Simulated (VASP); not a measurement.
Input of a VASP 6.6.1 run:

The input INCAR:

```
SYSTEM = RuBrCl
  PREC = Accurate
  ENCUT = 520
  EDIFF = 1E-6
  ISMEAR = -1
  SIGMA = 0.02
  LREAL = .False.
  LASPH = .True.
  NELM = 120
  ALGO = Normal
  ISIF = 2
  LWAVE = .False.
  LCHARG = .True.
  LDIPOL = .True.
  IDIPOL = 3
  DIPOL = 0.5 0.5 0.296
  GGA = CA
  LELF = .True.
  LVHAR = .True.
  LVACPOTAV = .True.
  NBANDS = 22
  GGA_COMPAT = .False.
  NELMDL = -8
```

The input KPOINTS:

```
Automatic mesh
0
Gamma
  12 12 1
  0 0 0
```

The input POSCAR:

```
RuBrCl
1.0
    3.4483149246      0.0000000000      0.0000000000
   -1.7241574623      2.9863283250      0.0000000000
    0.0000000000      0.0000000000     30.4143633616
Ru Cl Br
1 1 1
Direct
    0.3333333333      0.6666666667      0.2900702319
    0.6666666667      0.3333333333      0.3484652669
    0.6666666667      0.3333333333      0.2492029582
```

Potentials or basis: VASP PAW LDA potentials, release 64 (Ru_sv, Cl, Br).

Launch:

```bash
$ cat potpaw_LDA.64/Ru_sv/POTCAR potpaw_LDA.64/Cl/POTCAR potpaw_LDA.64/Br/POTCAR > POTCAR
$ mpirun -np 1 vasp_std > vasp.out
```

Predict the largest force.

0.027 eV/Å.

Predict the band gap on the k mesh.

0.39 eV (least direct gap 0.65 eV).

Forces in eV/Å, atoms in the order of the input:
```
Ru   0.000  0.000  0.017
Cl   0.000  0.000  0.010
Br   0.000  0.000 -0.027
```

The LDA single point behind this (3 atoms in its input) took 14 min of wall time on one MPI rank of AMD EPYC 7R43 (Zen 3). The host was shared, so the time is rough.
